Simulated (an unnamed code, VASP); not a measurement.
One calculation of Cu5Mo, two programs

Contents of INCAR:

```
PREC     = Accurate       # precision mode
ENCUT    = 600            # plane-wave cutoff, eV
EDIFF    = 1E-7           # SCF threshold, eV
ISMEAR   = 0              # smearing method
SIGMA    = 0.1            # smearing width, eV
LREAL    = F              # projectors in reciprocal space
LASPH    = T              # aspherical terms in the spheres
NELM     = 120            # most SCF steps
ALGO     = Normal         # electronic algorithm
ISIF     = 3              # what is computed and relaxed
LWAVE    = F              # write WAVECAR
LCHARG   = F              # write CHGCAR
GGA      = PE             # functional
IBRION   = 2              # ionic algorithm
NSW      = 80             # ionic steps
EDIFFG   = -0.001         # ionic threshold
GGA_COMPAT= F            
NELMIN   = 4            
KPAR     = 4
```

KPOINTS

```
regular mesh
0
Gamma
  12 12 2
```

Contents of POSCAR:

```
Cu5Mo
1.0
    2.6070301736      0.0000000000      0.0000000000
    0.0000000000      2.6070301736      0.0000000000
    0.0000000000      0.0000000000     22.3171078784
Cu Mo
10 2
Direct
    0.5000000000      0.0000000000      0.6982829660
    0.0000000000      0.5000000000      0.6190452777
    0.5000000000      0.0000000000      0.5396728259
    0.5000000000      0.0000000000      0.8575581253
    0.0000000000      0.5000000000      0.7775516178
    0.0000000000      0.5000000000      0.1424418747
    0.5000000000      0.0000000000      0.2224483822
    0.0000000000      0.5000000000      0.3017170340
    0.5000000000      0.0000000000      0.3809547223
    0.0000000000      0.5000000000      0.4603271741
    0.0000000000      0.5000000000      0.9478220479
    0.5000000000      0.0000000000      0.0521779521
```

Input for the unnamed code:

```yaml
crystal:
  lattice:
    - [2.6070301736, 0.0, 0.0]
    - [0.0, 2.6070301736, 0.0]
    - [0.0, 0.0, 22.3171078784]
  atoms:
    - { symbol: Cu, position: [0.5, 0.0, 0.698282966] }
    - { symbol: Cu, position: [0.0, 0.5, 0.6190452777] }
    - { symbol: Cu, position: [0.5, 0.0, 0.5396728259] }
    - { symbol: Cu, position: [0.5, 0.0, 0.8575581253] }
    - { symbol: Cu, position: [0.0, 0.5, 0.7775516178] }
    - { symbol: Cu, position: [0.0, 0.5, 0.1424418747] }
    - { symbol: Cu, position: [0.5, 0.0, 0.2224483822] }
    - { symbol: Cu, position: [0.0, 0.5, 0.301717034] }
    - { symbol: Cu, position: [0.5, 0.0, 0.3809547223] }
    - { symbol: Cu, position: [0.0, 0.5, 0.4603271741] }
    - { symbol: Mo, position: [0.0, 0.5, 0.9478220479] }
    - { symbol: Mo, position: [0.5, 0.0, 0.0521779521] }
basis:
  ecutwfc: 420
kpoints:
  mp_grid: { grid: [12, 12, 2] }
hamiltonian:
  xc: pbe
scf:
  occupations: { method: gaussian, width: 0.1 }
output:
  forces: true
  stress: true
  eigenvalues: true
  write_density: true
  write_potential: true
  elf: true
  volumetric_format: npy
relax:
  adjacent_minimum: "off"
  f_tol: 0.001
  max_steps: 60
  cell: { stress_tol: 0.01 }
```

Alike in both runs: task relaxation of cell and atoms; functional PBE; k mesh 12 × 12 × 2; occupations gaussian, width 0.1 eV; no spin polarisation.

|  | VASP | unnamed code |
| --- | --- | --- |
| version | VASP 6.6.1 | unnamed code |
| potentials or method | VASP PAW PBE potentials, release 64 (Cu, Mo_sv) | scalar-relativistic, plane waves, PAW |
| plane-wave cutoff (eV) | 600 | 420 |
| valence electrons in the cell | 138 | 218 |

```csv
,VASP,unnamed code,unnamed code less VASP
"gap on the k mesh at the Fermi level, each at its own relaxed structure (eV)",none,none,-
relaxed volume (Å³/atom),12.68,12.64,-0.044
relaxed length of the cell vector where the two differ most in proportion (Å),22.353,22.314,-0.0398
```

A gap of «none» marks a metal or a gap that the smearing closes. VASP's potentials hold 138 valence electrons a cell and the unnamed code's 218, so a difference there can come from the potentials and not from the codes.

Cost of the runs:

|  | unnamed code | VASP |
| --- | --- | --- |
| wall time | 114 s | not given |
| run on | 3 threads | 4 cores (one MPI rank each) |
| processor | Intel Xeon Platinum 8488C (Sapphire Rapids) | Intel Xeon 6975P-C (Granite Rapids) |
| launch command | `dft run input.yaml --threads 3 --pin off --max-ram 7680MiB --backend cpu --events-out ev --progress --plain --runs-dir out` | `mpirun -np 4 vasp_std > vasp.out` |

Each run was timed once on a host shared with other jobs, which can slow it. The unnamed code's time covers its whole relaxation, of 5 steps. The unnamed code was a development build. These times show the scale of the cost.
